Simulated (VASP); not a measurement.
A run of VASP 6.6.1:

File INCAR:

```
SYSTEM = In3Se
  PREC = Accurate
  ENCUT = 520
  EDIFF = 1E-6
  ISMEAR = -1
  SIGMA = 0.1
  LREAL = .FALSE.
  LASPH = .TRUE.
  NELM = 80
  ALGO = Normal
  ISIF = 2
  LWAVE = .FALSE.
  LCHARG = .FALSE.
  GGA = PS
  NBANDS = 30
```

Contents of KPOINTS:

```
regular mesh
0
G
  3 4 4
  0 0 0
```

The input POSCAR:

```
In3Se
1.0
    4.9316500000      0.0724800000      0.1000000000
    0.0724800000      4.7990500000     -0.0125800000
    0.1000000000     -0.0125800000      4.6306800000
In Se
3 1
Direct
    0.9843864979      0.4765707840      0.4775797578
    0.4907600000      0.0066200000      0.5331100000
    0.4889200000      0.5261900000      0.9926200000
    0.0081200000      0.0073100000      0.9822400000
```

Potentials or basis: VASP PAW PBE potentials, release 64 (In_d, Se).

Command:

```sh
$ cat potpaw_PBE.64/In_d/POTCAR potpaw_PBE.64/Se/POTCAR > POTCAR
$ mpirun -np 1 vasp_std > vasp.out
```

Hardware: 1 thread of Intel(R) Xeon(R) 6975P-C (Granite Rapids), with other jobs on the host.

**Question.** How long does it take, and how much memory?

**Answer.** Run time: 35 s on 1 thread of Intel(R) Xeon(R) 6975P-C (Granite Rapids) (shared host), peak memory 0.24 GiB. Counts: scf iterations 13, k points 26.
